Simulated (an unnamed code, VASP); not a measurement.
CaGaC4N4 in VASP and in the unnamed code

```xyz
10
Lattice="6.3429 0.0000 0.0000 0.0000 6.3429 0.0000 0.0000 0.0000 6.3429" Properties=species:S:1:pos:R:3 pbc="T T T"
Ca    3.1715    3.1715    3.1715
Ga    0.0000    0.0000    0.0000
C     1.1378    1.1378    1.1378
C     1.1378    5.2051    5.2051
C     5.2051    1.1378    5.2051
C     5.2051    5.2051    1.1378
N     1.8154    1.8154    1.8154
N     1.8154    4.5276    4.5276
N     4.5276    1.8154    4.5276
N     4.5276    4.5276    1.8154
```

Alike in both runs: functional PBE; k mesh 6 × 6 × 6; occupations gaussian, width 0.1 eV; no spin polarisation.

The unnamed code relaxed the structure, and its values are those at the end. VASP's run is a single point on that final structure, the one shown.

|  | VASP | unnamed code |
| --- | --- | --- |
| version | VASP 6.6.1 | unnamed code |
| potentials or method | VASP PAW PBE potentials, release 64 (Ca_sv, Ga_d, C, N) | scalar-relativistic, plane waves, PAW |
| plane-wave cutoff (eV) | 520 | 420 |
| valence electrons in the cell | 59 | 59 |

|  | VASP | unnamed code | unnamed code less VASP |
| --- | --- | --- | --- |
| gap on the k mesh at the Fermi level (eV) | none | none | - |
| pressure (GPa) | 0.2 | 0.0 | -0.19 |
| rms of the force components (eV/Å) | 0.200 | 0.003 | -0.1971 |

A gap of «none» marks a metal or a gap that the smearing closes. One of these differences is far larger than is usual between the two programs; its cause wasn't traced.

Noted on VASP's run: the standard files for N, O and F lose accuracy on very short bonds.

Cost of the runs:

|  | VASP | unnamed code |
| --- | --- | --- |
| wall time | not given | 31 s |
| run on | 1 core | 1 thread |
| processor | virtual AMD Turin | Intel Xeon 6975P-C (Granite Rapids) |
| launch command | `mpirun -np 1 vasp_std > vasp.out` | `dft run input.yaml --threads 1 --pin off --max-ram 2560MiB --backend cpu --events-out ev --progress --plain --runs-dir out` |

Each time is that of a single run on a host shared with other jobs, which can slow it. The unnamed code's time covers its whole relaxation, of 3 steps. The unnamed code was a development build. These times show the scale of the cost.
